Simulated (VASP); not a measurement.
# Si16C16F (a cell with a defect) in VASP: single point with PBE

Aim: the single point of Si16C16F (a cell with a defect) with PBE.

Everything below comes from runs of VASP 6.6.1. Logs are shortened: lines on timing, memory, paths and dates and some standing lists are left out, and cuts for length are marked.

### Step 1. The cell of the first run

The cell holds a defect, 33 atoms: a = 6.188 Å, b = 6.188 Å, c = 10.129 Å, α = 90.00°, β = 90.00°, γ = 120.00°.

### Step 2. Single point, PBE

The input, INCAR:

```
ALGO     = Normal         # electronic algorithm
EDIFF    = 1E-6           # SCF threshold, eV
ENCUT    = 520            # plane-wave cutoff, eV
GGA      = PE             # functional
GGA_COMPAT= False        
ISIF     = 2              # what is computed and relaxed
ISMEAR   = -1             # smearing method
LASPH    = True           # aspherical terms in the spheres
LCHARG   = False          # write CHGCAR
LREAL    = Auto         
LWAVE    = False          # write WAVECAR
NBANDS   = 90             # bands
NELECT   = 136.0        
NELM     = 120            # most SCF steps
PREC     = Accurate       # precision mode
SIGMA    = 0.01           # smearing width, eV
```

The input, KPOINTS:

```
k-points
0
Gamma
  1 1 1
```

The input, POSCAR:

```
Si16C16F
1.0
    6.1879230300      0.0000000600      0.0000000000
   -3.0939615600      5.3588985100      0.0000000000
    0.0000000000      0.0000000000     10.1287833600
Si C F
16 16 1
Direct
    0.3304981139      0.1532762710      0.9404757375
    0.1711731397      0.3343368019      0.4368278837
   -0.0021100368     -0.0013334830      0.6764318829
    0.0037236774     -0.0039218881      0.1981412701
    0.3286518049      0.6672083775      0.9385561584
    0.1711330365      0.8321781018      0.4310811916
   -0.0006311831      0.5141965266      0.6786871390
    0.0012669764      0.4992492384      0.1917100930
    0.8403473944      0.1624186291      1.0081488207
    0.6667357523      0.3336536336      0.4362952433
    0.4811773516     -0.0069010504      0.6814671372
    0.5039004356     -0.0008513000      0.1896851706
    0.8423014604      0.6677344127      0.9416053894
    0.6660283546      0.8274065933      0.4365683264
    0.4974066827      0.4976300568      0.6927192290
    0.4989046843      0.4982766449      0.1876329992
    0.3243528725      0.1605286943      0.7496305065
    0.1700992991      0.3335989638      0.2510156363
    0.0052689029     -0.0053977511      0.4912278033
    0.0136216160     -0.0157534241      0.0203177413
    0.3265544543      0.6635902833      0.7489079123
    0.1726315611      0.8313150513      0.2497848863
    0.0038234364      0.5055932660      0.4915014788
    0.0055571770      0.5069472756      0.0073464894
    0.8185880338      0.1744393832      0.6804549722
    0.6645683442      0.3347687882      0.2488359076
    0.4994378439     -0.0029771099      0.4929132969
    0.4968822737     -0.0070003247      0.0029808121
    0.8341745009      0.6744374694      0.7508143604
    0.6657491104      0.8274489528      0.2504592022
    0.5010486537      0.4973133873      0.5039319945
    0.4976944165      0.4964430592     -0.0059996347
   -0.0858810178      0.1416697860      0.8459633991
```

Potentials or basis: VASP PAW PBE potentials, release 64 (Si, C, F).

Run with:

```
> cat potpaw_PBE.64/Si/POTCAR potpaw_PBE.64/C/POTCAR potpaw_PBE.64/F/POTCAR > POTCAR
> mpirun -np 1 vasp_gam > vasp.out
```

OUTCAR:

```text
EDIFF = 1E-6
   ENCUT = 520
   GGA = PE
   ISIF = 2
   ISMEAR = -1
   LASPH = True
   LREAL = Auto
   NELECT = 136.0
   NELM = 120
   PREC = Accurate

 ion  position               nearest neighbor table
   1  0.330  0.153  0.940-  28 1.86  20 1.88  32 1.92  17 1.93   5 3.00  13 3.01  12 3.08  11 3.11
                            16 3.11  15 3.12   9 3.14   4 3.14
   2  0.171  0.334  0.437-  18 1.88  31 1.89  23 1.90  19 1.90   3 3.02   4 3.02  14 3.06   8 3.06
                            10 3.07  16 3.07   6 3.08   7 3.09   6 3.11  10 3.12  15 3.13  14 3.13
   3  0.998  0.999  0.676-  19 1.88  29 1.89  17 1.90  25 1.90  33 2.11   7 3.00  11 3.01  14 3.01
                             2 3.02   6 3.08  15 3.09  15 3.10
   4  0.004  0.996  0.198-  20 1.80  22 1.86  18 1.89  30 1.89   9 2.61   6 2.95  14 3.02   2 3.02
                             8 3.07  12 3.09  16 3.09  12 3.10  16 3.10   8 3.12  13 3.14   1 3.14
   5  0.329  0.667  0.939-  28 1.86  24 1.87  32 1.91  21 1.92   1 3.00  13 3.01  15 3.08  12 3.10
                             8 3.11  16 3.11  11 3.14
   6  0.171  0.832  0.431-  22 1.84  23 1.85  19 1.86  27 1.87   4 2.95   8 3.01  12 3.03  11 3.03
                             7 3.03  14 3.08   3 3.08   2 3.08  10 3.09  10 3.10   2 3.11  14 3.11
   7  0.999  0.514  0.679-  25 1.82  29 1.89  21 1.89  23 1.90  11 2.97   3 3.00   6 3.03  10 3.04
                            15 3.06   2 3.09  15 3.14  13 3.14
   8  0.001  0.499  0.192-  24 1.87  22 1.87  18 1.89  26 1.89   9 2.59   6 3.01  10 3.06   2 3.06
                             4 3.07  13 3.08  16 3.08  12 3.09  12 3.10  16 3.11   5 3.11   4 3.12
   9  0.840  0.162  0.008-  33 1.73  28 1.84  24 1.85  20 1.89  12 2.58   8 2.59   4 2.61   1 3.14
                            13 3.14
  10  0.667  0.334  0.436-  23 1.89  27 1.89  31 1.89  26 1.90   7 3.04  14 3.06   8 3.06   2 3.07
                            12 3.07  11 3.08  16 3.09   6 3.09   6 3.10   2 3.12  14 3.13
  11  0.481  0.993  0.681-  25 1.81  17 1.87  21 1.89  27 1.91   7 2.97   3 3.01   6 3.03  15 3.08
                            10 3.08   1 3.11  14 3.11  15 3.12   5 3.14
  12  0.504  0.999  0.190-  22 1.88  30 1.89  28 1.89  26 1.90   9 2.58   6 3.03  10 3.07  14 3.07
                             1 3.08  16 3.08   8 3.09   4 3.09   8 3.10   4 3.10  16 3.10   5 3.10
  13  0.842  0.668  0.942-  24 1.86  20 1.88  32 1.92  29 1.93   5 3.01   1 3.01   8 3.08  16 3.10
                            15 3.13   4 3.14   9 3.14   7 3.14
  14  0.666  0.827  0.437-  30 1.89  27 1.89  31 1.90  19 1.90   3 3.01   4 3.02   2 3.06  10 3.06
                            12 3.07  16 3.08   6 3.08   6 3.11  11 3.11  10 3.13   2 3.13  15 3.14
  15  0.497  0.498  0.693-  21 1.89  17 1.90  29 1.90  31 1.91   7 3.06  11 3.08   5 3.08   3 3.09
                             3 3.10   1 3.12  11 3.12  13 3.13   2 3.13   7 3.14  14 3.14
  16  0.499  0.498  0.188-  26 1.87  30 1.88  18 1.88  32 1.96   2 3.07  14 3.08   8 3.08  12 3.08
                            10 3.09   4 3.09  13 3.10   4 3.10  12 3.10   8 3.11   5 3.11   1 3.11
  17  0.324  0.161  0.750-  11 1.87  15 1.90   3 1.90   1 1.93
  18  0.170  0.334  0.251-  16 1.88   2 1.88   4 1.89   8 1.89
  19  0.005  0.995  0.491-   6 1.86   3 1.88  14 1.90   2 1.90
  20  0.014  0.984  0.020-   4 1.80  13 1.88   1 1.88   9 1.89
  21  0.327  0.664  0.749-  15 1.89   7 1.89  11 1.89   5 1.92
  22  0.173  0.831  0.250-   6 1.84   4 1.86   8 1.87  12 1.88
[... 8 lines left out ...]
  31  0.501  0.497  0.504-  10 1.89   2 1.89  14 1.90  15 1.91
  32  0.498  0.496  0.994-   5 1.91   1 1.92  13 1.92  16 1.96
  33  0.914  0.142  0.846-   9 1.73  25 1.82   3 2.11

  LATTYP: Found a hexagonal cell.
 ALAT       =     6.1879230300
 C/A-ratio  =     1.6368631786

  Lattice vectors:

 A1 = (   6.1879230300,   0.0000000600,   0.0000000000)
 A2 = (  -3.0939615600,   5.3588985100,   0.0000000000)
 A3 = (   0.0000000000,   0.0000000000,  10.1287833600)

Analysis of symmetry for initial positions (statically):
=====================================================================
 Subroutine PRICEL returns:
 Original cell was already a primitive cell.

 Routine SETGRP: Setting up the symmetry group for a
 hexagonal supercell.

 Subroutine GETGRP returns: Found  1 space group operations
 (whereof  1 operations were pure point group operations)
 out of a pool of 24 trial point group operations.

The static configuration has the point symmetry C_1 .

Analysis of symmetry for dynamics (positions and initial velocities):
=====================================================================
 Subroutine PRICEL returns:
 Original cell was already a primitive cell.

 Routine SETGRP: Setting up the symmetry group for a
 hexagonal supercell.

 Subroutine GETGRP returns: Found  1 space group operations
 (whereof  1 operations were pure point group operations)
 out of a pool of 24 trial point group operations.

The dynamic configuration has the point symmetry C_1 .

 Subroutine INISYM returns: Found  1 space group operations
 (whereof  1 operations are pure point group operations),
 and found     1 'primitive' translations

----------------------------------------------------------------------------------------

                                     Primitive cell

  volume of cell :     335.8750

  direct lattice vectors                    reciprocal lattice vectors
     6.187923030  0.000000060  0.000000000     0.161605112  0.093302757  0.000000000
    -3.093961560  5.358898510  0.000000000    -0.000000002  0.186605511  0.000000000
     0.000000000  0.000000000 10.128783360     0.000000000  0.000000000  0.098728541

  length of vectors
     6.187923030  6.187923026 10.128783360     0.186605511  0.186605511  0.098728541

  position of ions in fractional coordinates (direct lattice)
     0.330498114  0.153276271  0.940475738
     0.171173140  0.334336802  0.436827884
     0.997889963  0.998666517  0.676431883
     0.003723677  0.996078112  0.198141270
     0.328651805  0.667208378  0.938556158
     0.171133037  0.832178102  0.431081192
[... 25 lines left out ...]
     0.497694417  0.496443059  0.994000365
     0.914118982  0.141669786  0.845963399

  ion indices of the primitive-cell ions
   primitive index   ion index
                 1           1
                 2           2
                 3           3
                 4           4
                 5           5
                 6           6
[... 25 lines left out ...]
                32          32
                33          33

----------------------------------------------------------------------------------------

 KPOINTS: k-points

Automatic generation of k-mesh.
 Grid dimensions read from file:
 generate k-points for:    1    1    1

 Generating k-lattice:

  Cartesian coordinates                     Fractional coordinates (reciprocal lattice)
     0.161605112  0.093302757  0.000000000     1.000000000  0.000000000  0.000000000
    -0.000000002  0.186605511  0.000000000     0.000000000  1.000000000  0.000000000
     0.000000000  0.000000000  0.098728541     0.000000000  0.000000000  1.000000000

  Length of vectors
     0.186605511  0.186605511  0.098728541

  Shift w.r.t. Gamma in fractional coordinates (k-lattice)
     0.000000000  0.000000000  0.000000000

 Subroutine IBZKPT returns following result:
 ===========================================

 Found      1 irreducible k-points:

 Following reciprocal coordinates:
            Coordinates               Weight
  0.000000  0.000000  0.000000      1.000000
   k-points           NKPTS =      1   k-points in BZ     NKDIM =      1   number of bands    NBANDS=     90
   number of dos      NEDOS =    301   number of ions     NIONS =     33
   total plane-waves  NPLWV = 184320
   dimension x,y,z NGX =    48 NGY =   48 NGZ =   80
   dimension x,y,z NGXF=    96 NGYF=   96 NGZF=  160
   ions per type =              16  16   1
   NGX,Y,Z   is equivalent  to a cutoff of  12.90, 12.90, 13.13 a.u.
   NGXF,Y,Z  is equivalent  to a cutoff of  25.79, 25.79, 26.26 a.u.
 SYSTEM =  unknown system
   PREC   = accura    normal or accurate (medium, high low for compatibility)
   ISTART =      0    job   : 0-new  1-cont  2-samecut
   ICHARG =      2    charge: 1-file 2-atom 10-const
   ISPIN  =      1    spin polarized calculation?
   LNONCOLLINEAR =      F non collinear calculations
   LSORBIT =      F    spin-orbit coupling
   LASPH  =      T    aspherical Exc in radial PAW
   ENCUT  =  520.0 eV  38.22 Ry    6.18 a.u.  11.51 11.51 18.83*2*pi/ulx,y,z
   NELM   =    120;   NELMIN=  2; NELMDL= -5     # of ELM steps
   EDIFF  = 0.1E-05   stopping-criterion for ELM
   LREAL  =      T    real-space projection
   EDIFFG = 0.1E-04   stopping-criterion for IOM
   NSW    =      0    number of steps for IOM
   IBRION =     -1    ionic relax: 0-MD 1-quasi-New 2-CG
   NFREE  =      0    steps in history (QN), initial steepest desc. (CG)
   ISIF   =      2    stress and relaxation
   ISYM   =      2    0-nonsym 1-usesym 2-fastsym
   POTIM  = 0.5000    time-step for ionic-motion
   TEBEG  =    0.0;   TEEND  =   0.0 temperature during run
   PSTRESS=    0.0 pullay stress
   NELECT =     136.0000    total number of electrons
   NUPDOWN=      -1.0000    fix difference up-down
   EMIN   =  10.00;   EMAX   =-10.00  energy-range for DOS
   EFERMI =   0.00;   METHOD = LEGACY
   ISMEAR =    -1;   SIGMA  =   0.01  broadening in eV -4-tet -1-fermi 0-gaus
   EFERMI_NEDOS =   21; number of points for ismear=-14 and -15
   IALGO  =     38    algorithm
   IMIX   =      4    mixing-type and parameters
     AMIX     =   0.40;   BMIX     =  1.00
     AMIX_MAG =   1.60;   BMIX_MAG =  1.00
  volume/ion in A,a.u.               =      10.18        68.68
  Fermi-wavevector in a.u.,A,eV,Ry     =   1.211142  2.288727 19.957924  1.466866
  Thomas-Fermi vector in A             =   2.346667
   LORBIT       =      0    0 simple, 1 ext, 2 COOP (PROOUT), +10 PAW based schemes
   GGA     = PE    functional components
   LHFCALC =     F    Hartree Fock is set to
   AEXX    =    0.0000 exact exchange contribution
   IVDW    =     0    specifies the selected vdW correction
   LEPSILON=     F    determine dielectric tensor
   LRPA    =     F    only Hartree local field effects (RPA)
 non-spin polarized calculation
  energy-cutoff  :      520.00
  volume of cell :      335.88
 maximum number of plane-waves:      4519
 NGX is ok and might be reduce to    48

 number of electron     135.9999999 magnetization

 Free energy of the ion-electron system (eV)
  ---------------------------------------------------
  ext. energy  EPLUGINS =         0.00000000
  ---------------------------------------------------
  free energy    TOTEN  =      -212.00276769 eV

  energy without entropy =     -212.00276769  energy(sigma->0) =     -212.00276769

 E-fermi :   9.5909     XC(G=0): -11.3755

 val. band max:        9.3648496814   @ k =   0.0000   0.0000   0.0000
 cond. band min:       9.8145825011   @ k =   0.0000   0.0000   0.0000
 fundamental gap:      0.4497328197
 Fermi energy:         9.5909338978

 k-point     1 :       0.0000    0.0000    0.0000
  band No.  band energies     occupation
      1     -17.8280      2.00000
      2      -7.2062      2.00000
      3      -6.3547      2.00000
      4      -5.6699      2.00000
      5      -4.1042      2.00000
      6      -3.9440      2.00000
[... 72 lines left out ...]
     79      12.7817      0.00000
     80      12.8985      0.00000
 [bands above 80 left out]

------------------------ aborting loop because EDIFF is reached ----------------------------------------

  FORCE on cell =-STRESS in cart. coord.  units (eV):
  Direction    XX          YY          ZZ          XY          YZ          ZX
  --------------------------------------------------------------------------------------
  -------------------------------------------------------------------------------------
  Total       36.1257020     35.3533266     28.1424910     -1.2125281     -0.9955242      0.8167983
  in kB      172.3253452    168.6409920    134.2441589     -5.7839521     -4.7488090      3.8962578
  external PRESSURE =     158.4034987 kB  Pullay stress =       0.0000000 kB

 VOLUME and BASIS-vectors are now :
 -----------------------------------------------------------------------------
  energy-cutoff  :      520.00
  volume of cell :      335.88
      direct lattice vectors                 reciprocal lattice vectors
     6.187923030  0.000000060  0.000000000     0.161605112  0.093302757  0.000000000
    -3.093961560  5.358898510  0.000000000    -0.000000002  0.186605511  0.000000000
     0.000000000  0.000000000 10.128783360     0.000000000  0.000000000  0.098728541

 POSITION                                       TOTAL-FORCE (eV/Angst)
 -----------------------------------------------------------------------------------
      1.57087      0.82139      9.52588         0.006171     -0.006355      0.011481
      0.02478      1.79168      4.42453         0.002854     -0.003112      0.002274
      3.08503      5.35175      6.85143        -0.001101     -0.000409     -0.002904
     -3.05879      5.33788      2.00693        -0.008501      0.003450     -0.001497
     -0.03065      3.57550      9.50643        -0.001786      0.010409      0.016362
     -1.51577      4.45956      4.36633        -0.007387      0.003250      0.013599
[... 25 lines left out ...]
      1.54372      2.66039     10.06801         0.000508      0.001522     -0.004729
      5.21818      0.75919      8.56858         0.054201      0.005216     -0.103707
 -----------------------------------------------------------------------------------
    total drift:                               -0.012338      0.031482     -0.019892

  FREE ENERGIE OF THE ION-ELECTRON SYSTEM (eV)
  ---------------------------------------------------
  free  energy   TOTEN  =      -212.0027676888 eV

  energy  without entropy=     -212.0027676886  energy(sigma->0) =     -212.00276769
```

It took 87 s on 1 thread of Intel Xeon 8481C, shared host; peak memory 0.4 GiB.

What came out:

```yaml
Free_energy: -212.0028 eV
Largest_force: 0.117 eV/Å
```

Forces in eV/Å, atoms in the order of the input:
```
Si   0.006 -0.006  0.011
Si   0.003 -0.003  0.002
Si  -0.001  0.000 -0.003
Si  -0.009  0.003 -0.001
Si  -0.002  0.010  0.016
Si  -0.007  0.003  0.014
Si   0.004  0.001 -0.006
Si   0.000 -0.007  0.003
Si  -0.054  0.013  0.098
Si   0.003 -0.004  0.000
Si   0.008  0.004  0.004
Si   0.002  0.005  0.003
Si   0.007  0.000  0.015
Si  -0.004  0.004  0.004
Si   0.000  0.001 -0.002
Si   0.004  0.004  0.011
C   -0.003  0.002 -0.002
C   -0.008 -0.005 -0.009
C    0.009 -0.001 -0.003
C    0.008 -0.014 -0.014
C    0.009  0.007 -0.002
C   -0.009  0.002  0.003
C   -0.003 -0.005  0.006
C    0.002 -0.004 -0.015
C   -0.022 -0.020  0.030
C    0.006 -0.004 -0.002
C   -0.008  0.000 -0.017
C   -0.002  0.000 -0.013
C    0.006 -0.005 -0.001
C    0.001  0.010 -0.011
C   -0.001  0.004 -0.010
C    0.001  0.002 -0.005
F    0.054  0.005 -0.104
```

Caveat: the k points lie up to 1.17 Å⁻¹ apart, too coarse for converged energies, forces and pressures; the cell carries a net charge on a neutralising background, which shifts energy and pressure; the cell is charged against a uniform background, so pressure and absolute levels hang on convention.
